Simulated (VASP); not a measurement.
Input of a VASP 6.6.1 run:

The input INCAR:

```
SYSTEM = TiGa3Se2
PREC     = Accurate       ! precision mode
ENCUT    = 500            ! plane-wave cutoff, eV
EDIFF    = 1E-6           ! SCF threshold, eV
ISMEAR   = 0              ! smearing method
SIGMA    = 0.2            ! smearing width, eV
LREAL    = .False.        ! projectors in reciprocal space
LASPH    = .True.         ! aspherical terms in the spheres
NELM     = 200            ! most SCF steps
ALGO     = Normal         ! electronic algorithm
ISIF     = 2              ! what is computed and relaxed
LWAVE    = .False.        ! write WAVECAR
LCHARG   = .False.        ! write CHGCAR
ISPIN    = 2              ! spin polarisation
MAGMOM   = 1 0 0 0 0 0    ! initial moments
LORBIT   = 11             ! projections on sites
LMAXMIX  = 4              ! l up to which the mixer works
GGA      = PE             ! functional
NBANDS   = 44             ! bands
GGA_COMPAT= .False.
```

KPOINTS

```
Automatic mesh
0
Gamma
  5 5 2
  0 0 0
```

POSCAR

```
TiGa3Se2
1.0
    4.7054466872      0.0000000000      0.0000000000
   -2.3527233436      4.0750363673      0.0000000000
    0.0000000000      0.0000000000     10.3745388690
Ti Ga Se
1 3 2
Direct
    0.0000000000      0.0000000000      0.0000000000
    0.3333333333      0.6666666667      0.0000000000
    0.6666666667      0.3333333333      0.0000000000
    0.0000000000      0.0000000000      0.5000000000
    0.0000000000      0.0000000000      0.2272940789
    0.0000000000      0.0000000000      0.7727059211
```

Potentials or basis: VASP PAW PBE potentials, release 64 (Ti_sv, Ga_d, Se).

Run with:

```console
$ cat potpaw_PBE.64/Ti_sv/POTCAR potpaw_PBE.64/Ga_d/POTCAR potpaw_PBE.64/Se/POTCAR > POTCAR
$ mpirun -np 1 vasp_std > vasp.out
```

Estimate the pressure.

0.5 GPa.

Predict the net moment.

0.00 μB per cell.

Estimate the largest force.

0.063 eV/Å.

Forces on the atoms (eV/Å):
```
Ti   0.000  0.000  0.000
Ga   0.000  0.000  0.000
Ga   0.000  0.000  0.000
Ga   0.000  0.000  0.000
Se   0.000  0.000  0.063
Se   0.000  0.000 -0.063
```

Run time: the PBE single point behind this (6 atoms in its input) took 5.2 min (wall time) on one MPI rank of virtual AMD Turin. The host was shared with other jobs, which can slow a run.
